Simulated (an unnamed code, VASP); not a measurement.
# One calculation of AlPH, two programs

Contents of INCAR:

```
SYSTEM = AlPH
PREC = Accurate ; ENCUT = 400
EDIFF = 1E-6 ; ISMEAR = 0
SIGMA = 0.05 ; LREAL = .False.
LASPH = .True. ; NELM = 200
ALGO = Normal ; ISIF = 2
LWAVE = .False. ; LCHARG = .False.
ISPIN = 2 ; MAGMOM = 0 0 1
LORBIT = 11 ; LDIPOL = .True.
IDIPOL = 3 ; DIPOL = 0.5 0.5 0.259
GGA = PE ; IVDW = 12
NBANDS = 16 ; GGA_COMPAT = .False.
NELMDL = -8
```

KPOINTS

```
regular mesh
0
Gamma
  9 9 1
  0 0 0
```

Contents of POSCAR:

```
AlPH
1.0
    3.9263056458      0.0000000000      0.0000000000
   -1.9631528229      3.4002804323      0.0000000000
    0.0000000000      0.0000000000     17.0087508995
Al P H
1 1 1
Direct
    0.3333333333      0.6666666667      0.2356875542
    0.6666666667      0.3333333333      0.2351730602
    0.4444444444      0.5555555556      0.3050636070
```

Input for the unnamed code:

```yaml
crystal:
  lattice:
    - [3.9263056458, 0.0, 0.0]
    - [-1.9631528229, 3.4002804323, 0.0]
    - [0.0, 0.0, 17.0087508995]
  atoms:
    - { symbol: Al, position: [0.3333333333, 0.6666666667, 0.2356875542] }
    - { symbol: P, position: [0.6666666667, 0.3333333333, 0.2351730602] }
    - { symbol: H, position: [0.4444444444, 0.5555555556, 0.305063607], spin: 1.0 }
basis:
  ecutwfc: 420
kpoints:
  mp_grid: { grid: [9, 9, 1] }
hamiltonian:
  xc: pbe
  pseudopotentials: { kind: paw, paw: { folder: soft_1 } }
  dispersion: d3bj
scf:
  occupations: { method: gaussian, width: 0.05 }
output:
  forces: true
  eigenvalues: true
  populations: true
  write_density: true
  write_potential: true
  elf: true
  volumetric_format: npy
magnetization:
  spin_polarized: true
efield:
  axis: 3
  dipole_correction: true
  ramp_width: 0.04
```

Alike in both runs: task single point; functional PBE; dispersion D3(BJ); k mesh 9 × 9 × 1; occupations gaussian, width 0.05 eV; collinear spin.

|  | VASP | unnamed code |
| --- | --- | --- |
| version | VASP 6.6.1 | unnamed code |
| potentials or method | VASP PAW PBE potentials, release 64 (Al, P, H), cutoff 400 eV | scalar-relativistic, plane waves, PAW |
| valence electrons in the cell | 9 | 9 |

|  | VASP | unnamed code | unnamed code less VASP |
| --- | --- | --- | --- |
| gap on the k mesh at the Fermi level (eV) | none | none | - |
| rms of the force components (eV/Å) | 2.102 | 2.102 | -0.0006 |
| net moment per atom (μB) | 0.00 | 0.00 | 0.000 |

Atom by atom the forces differ by 0.004 eV/Å (rms over components). A gap of «none» marks a metal or a gap that the smearing closes. The unnamed code's warnings: seeded moment not kept, stability check not made, xc potential rough in thin density.

Run times:

|  | unnamed code | VASP |
| --- | --- | --- |
| wall time | 51 s | not given |
| run on | 1 thread | 1 core |
| processor | Arm Neoverse N1 | Intel Xeon 8259CL |
| launch command | `dft run input.yaml --threads 1 --pin off --max-ram 3072MiB --backend cpu --events-out ev --progress --plain --runs-dir out` | `mpirun -np 1 vasp_std > vasp.out` |

Each run was timed once on a host shared with other jobs, which can slow it. A run may also have computed things that aren't shown. The unnamed code was a development build. These times show the scale of the cost.
